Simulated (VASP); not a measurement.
Write the native input for VASP 6.6.1 that does the following.

- Task: single point
- Functional: PBEsol
- Potentials or basis: VASP PAW PBE potentials, release 64 (Au)
- Cutoff: 500 eV
- k mesh: 14 × 14 × 14
- Occupations: methfessel-paxton, width 0.1 eV
- Spin: no spin polarisation
- Dipole correction: no
- Further INCAR settings: ALGO = Normal; EDIFF = 1e-06; NBANDS = 12

The structure of Au lies in POSCAR:

```
Au
1.0
    2.8704740000      0.0000000000      0.0000000000
   -0.9568246367      2.7063088514      0.0000000000
   -0.9568246367     -1.3531543621      2.3437322525
Au
1
Direct
    0.0000000000      0.0000000000      0.0000000000
```

This isn't the form of Au at room conditions, which is fcc.

The input as run:

INCAR

```
SYSTEM = Au
  PREC = Accurate
  ENCUT = 500
  EDIFF = 1E-6
  ISMEAR = 1
  SIGMA = 0.1
  LREAL = .False.
  LASPH = .True.
  NELM = 120
  ALGO = Normal
  ISIF = 2
  LWAVE = .False.
  LCHARG = .False.
  GGA = PS
  NBANDS = 12
  GGA_COMPAT = .False.
```

KPOINTS

```
regular mesh
0
Gamma
  14 14 14
  0 0 0
```

Potentials or basis: VASP PAW PBE potentials, release 64 (Au).

The run is started by

```console
$ cat potpaw_PBE.64/Au/POTCAR > POTCAR
$ mpirun -np 1 vasp_std > vasp.out
```

It gave:

- Pressure: -10.0 GPa
- Band gap on the k mesh: zero (an odd number of electrons rules out a gap without spin polarisation)

Caveat: the cell stands under tension; the PAW data sets were made with another functional, which shifts forces and pressure a little; spin-orbit coupling is left out, which moves the levels of the heavy elements.

Wall time 17 s on 1 thread of Intel Xeon 8481C, with other jobs on the host, peak memory 0.15 GiB.
